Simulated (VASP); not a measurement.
Input of a VASP 6.6.1 run:

The input INCAR:

```
SYSTEM = BeH2
PREC = Accurate
ENCUT = 600
EDIFF = 1E-7
ISMEAR = 0
SIGMA = 0.15
LREAL = .False.
LASPH = .True.
NELM = 120
ALGO = Normal
ISIF = 3
LWAVE = .False.
LCHARG = .False.
GGA = PE
IBRION = 2
NSW = 36
EDIFFG = -0.08
GGA_COMPAT = .False.
NELMIN = 4
```

Contents of KPOINTS:

```
regular mesh
0
Gamma
  6 6 3
  0 0 0
```

File POSCAR:

```
BeH2
1.0
    2.1927007500      0.0000000000      0.0000000000
    0.0000000000      2.1927007500      0.0000000000
    0.0000000000      0.0000000000      4.1893326700
Be H
1 2
Direct
    0.0000000000      0.0000000000      0.0000000000
    0.5000000000      0.5000000000      0.2700000100
    0.5000000000      0.5000000000      0.7299999900
```

Potentials or basis: VASP PAW PBE potentials, release 64 (Be, H).

Launch:

```sh
$ cat potpaw_PBE.64/Be/POTCAR potpaw_PBE.64/H/POTCAR > POTCAR
$ mpirun -np 1 vasp_std > vasp.out
```

Task: Estimate the space group after relaxing (to 0.1 Å).

Result: P4/mmm (No. 123).

Task: Estimate the band gap on the k mesh.

Result: Zero (bands 2 and 3 overlap by 1.33 eV).

Task: What does it give for the relaxed cell?

Result: a = 2.148 Å, b = 2.148 Å, c = 3.917 Å, α = 90.00°, β = 90.00°, γ = 90.00°.

Task: Predict the relaxed volume.

Result: 6.03 Å³/atom.

Step by step:
```
step  energy change (eV)  largest force (eV/Å)  pressure (GPa)  volume (Å³)
   1              0.0000                0.8207           -8.75        20.14
   2             -0.1104                0.4692           -5.01        19.09
   3             -0.1498                0.0550           -0.53        18.08
```

Caveat: the k points lie up to 0.53 Å⁻¹ apart in the final cell, too coarse for converged energies and pressures of a metal; the relaxation stopped at a loose force limit of 0.08 eV/Å, so its end isn't a converged minimum.

Cost: the PBE cell relaxation behind this (3 atoms in its input) took 8.4 s on one MPI rank of Intel Xeon 8481C. The host was shared with other jobs, which can slow a run.
